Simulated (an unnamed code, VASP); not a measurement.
Two plane-wave programs on TiZn7F16

```
Ti Zn F
1.0
     9.40760    0.00000    0.00000
     4.70380    4.70380    0.00000
     4.70380    0.00000    6.26720
Ti Zn F
1 7 16
Direct
  0.00000 0.00000 0.00000
  0.25355 0.00000 0.49290
  0.50000 0.00000 0.00000
  0.74645 0.00000 0.50710
  0.87326 0.50000 0.25348
  0.12674 0.50000 0.74652
  0.37413 0.50000 0.25175
  0.62587 0.50000 0.74825
  0.00000 0.30992 0.00000
  0.24958 0.30277 0.50084
  0.50000 0.30467 0.00000
  0.75042 0.30277 0.49916
  0.57378 0.80295 0.24654
  0.82032 0.80295 0.75346
  0.06836 0.79970 0.26388
  0.33223 0.79970 0.73612
  0.00000 0.69008 0.00000
  0.24958 0.69723 0.50084
  0.50000 0.69533 0.00000
  0.75042 0.69723 0.49916
  0.17968 0.19705 0.24654
  0.42622 0.19705 0.75346
  0.66777 0.20030 0.26388
  0.93164 0.20030 0.73612
```

Alike in both runs: task single point; functional PBEsol; k mesh 4 × 4 × 4; occupations gaussian, width 0.05 eV; collinear spin; Hubbard terms Ti d U = 3.0 eV.

```csv
,VASP,unnamed code
version,VASP 6.6.1,unnamed code
potentials or method,"VASP PAW PBE potentials, release 64 (Ti_sv, Zn, F)","scalar-relativistic, plane waves, PAW"
plane-wave cutoff (eV),520,420
valence electrons in the cell,208,208
```

VASP gave:

- gap on the k mesh at the Fermi level (eV): none
- pressure (GPa): 3.5
- traceless stress, the component that is largest in VASP (GPa): 0.53
- rms of the force components (eV/Å): 0.093
- net moment per atom (μB): 0.08
- size of the moment on the site where the two differ most (μB): 1.59

**Question.** What did the unnamed code give for the same quantities?

**Answer.** gap on the k mesh at the Fermi level (eV): none; pressure (GPa): 2.7; traceless stress, the component that is largest in VASP (GPa): 0.34; rms of the force components (eV/Å): 0.009; net moment per atom (μB): 0.08; size of the moment on the site where the two differ most (μB): 1.33.

VASP's potentials were made for PBE, not for PBEsol. Site moments also hang on the region over which each program counts them. The programs project onto different local orbitals, so the same U acts differently, and such runs can settle in different states. Atom by atom the forces differ by 0.090 eV/Å (rms over components). A gap of «none» marks a metal or a gap that the smearing closes. The unnamed code's warnings: filled band counts differ across k points, stress scf threshold loose.

Cost of the runs:

|  | VASP | unnamed code |
| --- | --- | --- |
| wall time | not given | 29 s |
| run on | 1 MPI rank | 8 threads |
| processor | Intel Xeon Platinum 8481C (Sapphire Rapids) | Intel Xeon Platinum 8259CL (Skylake/Cascade Lake) |
| GPUs | 1 NVIDIA H100 GPU | none |
| launch command | `mpirun -np 1 vasp_std > vasp.out` | `dft run input.yaml --threads 8 --pin off --max-ram 16384MiB --backend cpu --events-out ev --progress --plain --runs-dir out` |

Each run was timed once on a shared host, so it is rough. A run may also have computed things that aren't shown. The unnamed code was a development build. These times show the scale of the cost.
